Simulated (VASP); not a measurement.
# NaCl (Fm-3m) in VASP: single point with r2SCAN

Aim: the single point of NaCl with r2SCAN.

All numbers are computed with VASP 6.6.1; they aren't measurements. Logs are shortened: lines on timing, memory, paths and dates and some standing lists are left out, and cuts for length are marked.

## Step 1: The cell of the first run

The structure is cubic, space group Fm-3m (No. 225). The conventional cell has a = 5.745 Å, b = 5.745 Å, c = 5.745 Å, α = 90.00°, β = 90.00°, γ = 90.00°. Within 3.8 Å of Na (site symmetry m-3m) lie 6 Cl at 2.87 Å. Cl (site symmetry m-3m) has 6 Na at 2.87 Å within 3.8 Å.

## Step 2: Single point, r2SCAN

Input file POSCAR:

```
NaCl
1.0
    0.0000000000      2.8725698300      2.8725698300
    2.8725698300      0.0000000000      2.8725698300
    2.8725698300      2.8725698300      0.0000000000
Na Cl
1 1
Direct
    0.0000000000      0.0000000000      0.0000000000
    0.5000000000      0.5000000000      0.5000000000
```

Input file INCAR.step1:

```
ALGO = Normal ; EDIFF = 1E-5
ENCUT = 550 ; GGA = PE
GGA_COMPAT = False ; ISMEAR = -1
LASPH = True ; LCHARG = False
LREAL = False ; LWAVE = True
NBANDS = 14 ; NELM = 120
PREC = Accurate ; SIGMA = 0.1
```

Input file INCAR.step2:

```
ALGO = Normal ; EDIFF = 1E-6
ENCUT = 550 ; GGA_COMPAT = False
ISIF = 2 ; ISMEAR = -1
ISTART = 1 ; LASPH = True
LCHARG = False ; LMIXTAU = True
LREAL = False ; LWAVE = False
METAGGA = R2SCAN ; NBANDS = 14
NELM = 120 ; PREC = Accurate
SIGMA = 0.1
```

Input file KPOINTS:

```
k-points
0
Gamma
  8 8 8
```

Potentials or basis: VASP PAW PBE potentials, release 64 (Na_pv, Cl).

Command:

```console
$ cat potpaw_PBE.64/Na_pv/POTCAR potpaw_PBE.64/Cl/POTCAR > POTCAR
$ cp INCAR.step1 INCAR
$ mpirun -np 1 vasp_std > vasp.out
$ cp INCAR.step2 INCAR
$ mpirun -np 1 vasp_std > vasp.out
```

OUTCAR:

```text
EDIFF = 1E-6
   ENCUT = 550
   ISIF = 2
   ISMEAR = -1
   ISTART = 1
   LASPH = True
   LREAL = False
   METAGGA = R2SCAN
   NELM = 120
   PREC = Accurate

 ion  position               nearest neighbor table
   1  0.000  0.000  0.000-
   2  0.500  0.500  0.500-

  LATTYP: Found a face centered cubic cell.
 ALAT       =     5.7451396600

  Lattice vectors:

 A1 = (   0.0000000000,   2.8725698300,   2.8725698300)
 A2 = (   2.8725698300,   0.0000000000,   2.8725698300)
 A3 = (   2.8725698300,   2.8725698300,   0.0000000000)

Analysis of symmetry for initial positions (statically):
=====================================================================
 Subroutine PRICEL returns:
 Original cell was already a primitive cell.

 Routine SETGRP: Setting up the symmetry group for a
 face centered cubic supercell.

 Subroutine GETGRP returns: Found 48 space group operations
 (whereof 48 operations were pure point group operations)
 out of a pool of 48 trial point group operations.

The static configuration has the point symmetry O_h .

Analysis of symmetry for dynamics (positions and initial velocities):
=====================================================================
 Subroutine PRICEL returns:
 Original cell was already a primitive cell.

 Routine SETGRP: Setting up the symmetry group for a
 face centered cubic supercell.

 Subroutine GETGRP returns: Found 48 space group operations
 (whereof 48 operations were pure point group operations)
 out of a pool of 48 trial point group operations.

The dynamic configuration has the point symmetry O_h .

 Subroutine INISYM returns: Found 48 space group operations
 (whereof 48 operations are pure point group operations),
 and found     1 'primitive' translations

----------------------------------------------------------------------------------------

                                     Primitive cell

  volume of cell :      47.4069

  direct lattice vectors                    reciprocal lattice vectors
     0.000000000  2.872569830  2.872569830    -0.174060172  0.174060172  0.174060172
     2.872569830  0.000000000  2.872569830     0.174060172 -0.174060172  0.174060172
     2.872569830  2.872569830  0.000000000     0.174060172  0.174060172 -0.174060172

  length of vectors
     4.062427212  4.062427212  4.062427212     0.301481062  0.301481062  0.301481062

  position of ions in fractional coordinates (direct lattice)
     0.000000000  0.000000000  0.000000000
     0.500000000  0.500000000  0.500000000

  ion indices of the primitive-cell ions
   primitive index   ion index
                 1           1
                 2           2

----------------------------------------------------------------------------------------

 KPOINTS: k-points

Automatic generation of k-mesh.
 Grid dimensions read from file:
 generate k-points for:    8    8    8

 Generating k-lattice:

  Cartesian coordinates                     Fractional coordinates (reciprocal lattice)
    -0.021757522  0.021757522  0.021757522     0.125000000  0.000000000  0.000000000
     0.021757522 -0.021757522  0.021757522     0.000000000  0.125000000  0.000000000
     0.021757522  0.021757522 -0.021757522     0.000000000  0.000000000  0.125000000

  Length of vectors
     0.037685133  0.037685133  0.037685133

  Shift w.r.t. Gamma in fractional coordinates (k-lattice)
     0.000000000  0.000000000  0.000000000

 Subroutine IBZKPT returns following result:
 ===========================================

 Found     29 irreducible k-points:

 Following reciprocal coordinates:
            Coordinates               Weight
  0.000000  0.000000  0.000000      1.000000
  0.125000  0.000000  0.000000      8.000000
  0.250000  0.000000  0.000000      8.000000
  0.375000  0.000000  0.000000      8.000000
  0.500000  0.000000  0.000000      4.000000
  0.125000  0.125000  0.000000      6.000000
[... 16 lines left out ...]
  0.500000  0.250000  0.125000     48.000000
 -0.375000  0.250000  0.125000     24.000000
 [... further k-points ...]
   k-points           NKPTS =     29   k-points in BZ     NKDIM =     29   number of bands    NBANDS=     14
   number of dos      NEDOS =    301   number of ions     NIONS =      2
   total plane-waves  NPLWV =  32768
   dimension x,y,z NGX =    32 NGY =   32 NGZ =   32
   dimension x,y,z NGXF=    64 NGYF=   64 NGZF=   64
   ions per type =               1   1
   NGX,Y,Z   is equivalent  to a cutoff of  13.10, 13.10, 13.10 a.u.
   NGXF,Y,Z  is equivalent  to a cutoff of  26.19, 26.19, 26.19 a.u.
 SYSTEM =  unknown system
   PREC   = accura    normal or accurate (medium, high low for compatibility)
   ISTART =      1    job   : 0-new  1-cont  2-samecut
   ICHARG =      0    charge: 1-file 2-atom 10-const
   ISPIN  =      1    spin polarized calculation?
   LNONCOLLINEAR =      F non collinear calculations
   LSORBIT =      F    spin-orbit coupling
   LASPH  =      T    aspherical Exc in radial PAW
   ENCUT  =  550.0 eV  40.42 Ry    6.36 a.u.   7.77  7.77  7.77*2*pi/ulx,y,z
   NELM   =    120;   NELMIN=  2; NELMDL=  0     # of ELM steps
   EDIFF  = 0.1E-05   stopping-criterion for ELM
   LREAL  =      F    real-space projection
   EDIFFG = 0.1E-04   stopping-criterion for IOM
   NSW    =      0    number of steps for IOM
   IBRION =     -1    ionic relax: 0-MD 1-quasi-New 2-CG
   NFREE  =      0    steps in history (QN), initial steepest desc. (CG)
   ISIF   =      2    stress and relaxation
   ISYM   =      2    0-nonsym 1-usesym 2-fastsym
   POTIM  = 0.5000    time-step for ionic-motion
   TEBEG  =    0.0;   TEEND  =   0.0 temperature during run
   PSTRESS=    0.0 pullay stress
   NELECT =      14.0000    total number of electrons
   NUPDOWN=      -1.0000    fix difference up-down
   EMIN   =  10.00;   EMAX   =-10.00  energy-range for DOS
   EFERMI =   0.00;   METHOD = LEGACY
   ISMEAR =    -1;   SIGMA  =   0.10  broadening in eV -4-tet -1-fermi 0-gaus
   EFERMI_NEDOS =   21; number of points for ismear=-14 and -15
   IALGO  =     38    algorithm
   IMIX   =      4    mixing-type and parameters
     AMIX     =   0.40;   BMIX     =  1.00
     AMIX_MAG =   1.60;   BMIX_MAG =  1.00
  volume/ion in A,a.u.               =      23.70       159.96
  Fermi-wavevector in a.u.,A,eV,Ry     =   1.090193  2.060167 16.170821  1.188522
  Thomas-Fermi vector in A             =   2.226413
   LORBIT       =      0    0 simple, 1 ext, 2 COOP (PROOUT), +10 PAW based schemes
   METAGGA = R2SCAN    functional components
   LHFCALC =     F    Hartree Fock is set to
   AEXX    =    0.0000 exact exchange contribution
   IVDW    =     0    specifies the selected vdW correction
   LEPSILON=     F    determine dielectric tensor
   LRPA    =     F    only Hartree local field effects (RPA)
 non-spin polarized calculation
  energy-cutoff  :      550.00
  volume of cell :       47.41
 maximum number of plane-waves:      1411
   NGX = 15   NGY = 15   NGZ = 15

 number of electron      13.9999993 magnetization

 Free energy of the ion-electron system (eV)
  ---------------------------------------------------
  ext. energy  EPLUGINS =         0.00000000
  ---------------------------------------------------
  free energy    TOTEN  =       -13.76773634 eV

  energy without entropy =      -13.76773634  energy(sigma->0) =      -13.76773634

 E-fermi :   0.8372     XC(G=0):  -8.3877

 val. band max:       -1.4695159560   @ k =   0.0000   0.0000   0.0000
 cond. band min:       4.2314482556   @ k =   0.0000   0.0000   0.0000
 fundamental gap:      5.7009642116
 Fermi energy:         0.8371813862

 k-point     1 :       0.0000    0.0000    0.0000
  band No.  band energies     occupation
      1     -23.0978      2.00000
      2     -23.0978      2.00000
      3     -23.0978      2.00000
      4     -14.5715      2.00000
      5      -1.4695      2.00000
      6      -1.4695      2.00000
      7      -1.4695      2.00000
      8       4.2314      0.00000
      9      10.2320      0.00000
     10      10.2320      0.00000
     11      10.2320      0.00000
     12      12.4135      0.00000
     13      12.4135      0.00000
     14      13.8796      0.00000

 k-point     2 :       0.1250    0.0000    0.0000
  band No.  band energies     occupation
      1     -23.1010      2.00000
      2     -23.0980      2.00000
      3     -23.0980      2.00000
      4     -14.5309      2.00000
      5      -1.7962      2.00000
      6      -1.5076      2.00000
      7      -1.5075      2.00000
      8       4.6985      0.00000
      9       9.6796      0.00000
     10      10.4267      0.00000
     11      10.4267      0.00000
     12      12.1716      0.00000
     13      12.1716      0.00000
     14      14.8337      0.00000

 k-point     3 :       0.2500    0.0000    0.0000
  band No.  band energies     occupation
      1     -23.1086      2.00000
      2     -23.0985      2.00000
      3     -23.0985      2.00000
      4     -14.4308      2.00000
      5      -2.4595      2.00000
      6      -1.5968      2.00000
      7      -1.5968      2.00000
      8       5.6516      0.00000
      9       9.0977      0.00000
     10      10.5498      0.00000
     11      10.5498      0.00000
     12      12.3758      0.00000
     13      12.3758      0.00000
     14      14.8000      0.00000
[... 324 lines left out ...]
 k-point    23 :       0.5000    0.2500    0.1250
  band No.  band energies     occupation
      1     -23.1135      2.00000
      2     -23.1033      2.00000
      3     -23.1003      2.00000
      4     -14.2865      2.00000
      5      -2.8705      2.00000
      6      -2.0998      2.00000
      7      -1.8023      2.00000
      8       7.2366      0.00000
      9       8.6593      0.00000
     10       9.1329      0.00000
     11      11.0933      0.00000
     12      12.8493      0.00000
     13      15.1166      0.00000
     14      15.6462      0.00000

 k-point    24 :      -0.3750    0.2500    0.1250
  band No.  band energies     occupation
      1     -23.1151      2.00000
      2     -23.1037      2.00000
      3     -23.1009      2.00000
      4     -14.2537      2.00000
      5      -2.9795      2.00000
      6      -2.1717      2.00000
      7      -1.8513      2.00000
      8       7.3973      0.00000
      9       8.7738      0.00000
     10       9.3023      0.00000
     11      10.9142      0.00000
     12      13.4238      0.00000
     13      14.7517      0.00000
     14      15.7250      0.00000

 [... further k-points ...]

------------------------ aborting loop because EDIFF is reached ----------------------------------------

  FORCE on cell =-STRESS in cart. coord.  units (eV):
  Direction    XX          YY          ZZ          XY          YZ          ZX
  --------------------------------------------------------------------------------------
  -------------------------------------------------------------------------------------
  Total       -0.5548873     -0.5548873     -0.5548873      0.0000000      0.0000000      0.0000000
  in kB      -18.7531213    -18.7531213    -18.7531213      0.0000000      0.0000000      0.0000000
  external PRESSURE =     -18.7531213 kB  Pullay stress =       0.0000000 kB

 VOLUME and BASIS-vectors are now :
 -----------------------------------------------------------------------------
  energy-cutoff  :      550.00
  volume of cell :       47.41
      direct lattice vectors                 reciprocal lattice vectors
     0.000000000  2.872569830  2.872569830    -0.174060172  0.174060172  0.174060172
     2.872569830  0.000000000  2.872569830     0.174060172 -0.174060172  0.174060172
     2.872569830  2.872569830  0.000000000     0.174060172  0.174060172 -0.174060172

 POSITION                                       TOTAL-FORCE (eV/Angst)
 -----------------------------------------------------------------------------------
      0.00000      0.00000      0.00000        -0.000000     -0.000000     -0.000000
      2.87257      2.87257      2.87257         0.000000      0.000000      0.000000
 -----------------------------------------------------------------------------------
    total drift:                                0.000000     -0.000000     -0.000000

  FREE ENERGIE OF THE ION-ELECTRON SYSTEM (eV)
  ---------------------------------------------------
  free  energy   TOTEN  =       -13.7677363424 eV

  energy  without entropy=      -13.7677363423  energy(sigma->0) =      -13.76773634
```

Wall time 59 s (1 thread of Intel Xeon 8481C, shared host); peak memory 0.18 GiB.

What came out:

```
Free energy            : -13.7677 eV
Pressure               : -1.9 GPa
Band gap on the k mesh : 5.70 eV
```

Levels at points of the mesh, in eV from the valence-band top:
```tsv
k point	band 4	band 5	band 6	band 7	band 8	band 9	band 10	band 11
(0.00, 0.00, 0.00)	-13.10	0.00	0.00	0.00	5.70	11.70	11.70	11.70
(0.50, 0.00, 0.00)	-12.81	-1.76	-0.25	-0.25	7.84	11.16	11.63	11.63
(0.50, 0.50, 0.00)	-12.77	-1.54	-0.55	-0.55	8.28	8.65	11.80	15.40
```

Caveat: the PAW data sets were made with another functional, which shifts forces and pressure a little. A k mesh can miss the band edges.
